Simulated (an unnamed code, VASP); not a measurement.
One calculation of Be2Hg, two programs

```
Be Hg
1.0
    -1.64166    1.64166    3.50625
     1.64166   -1.64166    3.50625
     1.64166    1.64166   -3.50625
Be Hg
2 1
Direct
  0.33421 0.33421 0.00000
  0.66579 0.66579 0.00000
  0.00000 0.00000 0.00000
```

Alike in both runs: task relaxation of cell and atoms; functional PBE; k mesh 18 × 18 × 18; occupations gaussian, width 0.1 eV; no spin polarisation.

```csv
,VASP,unnamed code
version,VASP 6.6.1,unnamed code
potentials or method,"VASP PAW PBE potentials, release 64 (Be, Hg)","scalar-relativistic, plane waves, PAW"
plane-wave cutoff (eV),600,420
valence electrons in the cell,16,24
```

|  | VASP | unnamed code | unnamed code less VASP |
| --- | --- | --- | --- |
| gap on the k mesh at the Fermi level, each at its own relaxed structure (eV) | none | none | - |
| relaxed volume (Å³/atom) | 13.13 | 13.07 | -0.050 |
| relaxed length of the cell vector where the two differ most in proportion (Å) | 4.399 | 4.394 | -0.0055 |

A gap of «none» marks a metal or a gap that the smearing closes. VASP's potentials hold 16 valence electrons a cell and the unnamed code's 24, so a difference there can come from the potentials and not from the codes.

Spin-orbit coupling is off throughout.
